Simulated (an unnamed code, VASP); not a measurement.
**Cu3Sn2 in VASP and in the unnamed code**

```
Cu Sn
1.0
     3.18640    0.00000    0.00000
    -1.59320    2.75951    0.00000
     0.00000    0.00000   21.21090
Cu Sn
6 4
Direct
  0.33333 0.66667 0.96181
  0.33333 0.66667 0.11656
  0.33333 0.66667 0.31477
  0.66667 0.33333 0.03819
  0.66667 0.33333 0.68523
  0.66667 0.33333 0.88344
  0.33333 0.66667 0.58197
  0.33333 0.66667 0.78561
  0.66667 0.33333 0.21439
  0.66667 0.33333 0.41803
```

Alike in both runs: functional PBE; k mesh 6 × 6 × 1; occupations gaussian, width 0.1 eV; no spin polarisation.

The unnamed code relaxed the structure, and its values are those at the end. VASP's run is a single point on that final structure, the one shown.

|  | VASP | unnamed code |
| --- | --- | --- |
| version | VASP 6.6.1 | unnamed code |
| potentials or method | VASP PAW PBE potentials, release 64 (Cu, Sn_d) | scalar-relativistic, plane waves, PAW |
| plane-wave cutoff (eV) | 600 | 420 |
| valence electrons in the cell | 122 | 170 |

```csv
,VASP,unnamed code,unnamed code less VASP
gap on the k mesh at the Fermi level (eV),none,none,-
pressure (GPa),0.2,0.1,-0.15
rms of the force components (eV/Å),0.008,0.010,+0.0017
```

A gap of «none» marks a metal or a gap that the smearing closes. VASP's potentials hold 122 valence electrons a cell and the unnamed code's 170, so a difference there can come from the potentials and not from the codes.

The k mesh is coarse, so the values compare programs but aren't converged.

Time and hardware:

|  | VASP | unnamed code |
| --- | --- | --- |
| wall time | not given | 60 s |
| run on | 1 core | 1 thread |
| processor | virtual AMD Turin | Intel Xeon 6975P-C (Granite Rapids) |
| launch command | `mpirun -np 1 vasp_std > vasp.out` | `dft run input.yaml --threads 1 --pin off --max-ram 2560MiB --backend cpu --events-out ev --progress --plain --runs-dir out` |

Each time is that of a single run on a shared host, so it is rough. The unnamed code's time covers its whole relaxation, of 11 steps. The unnamed code was a development build.
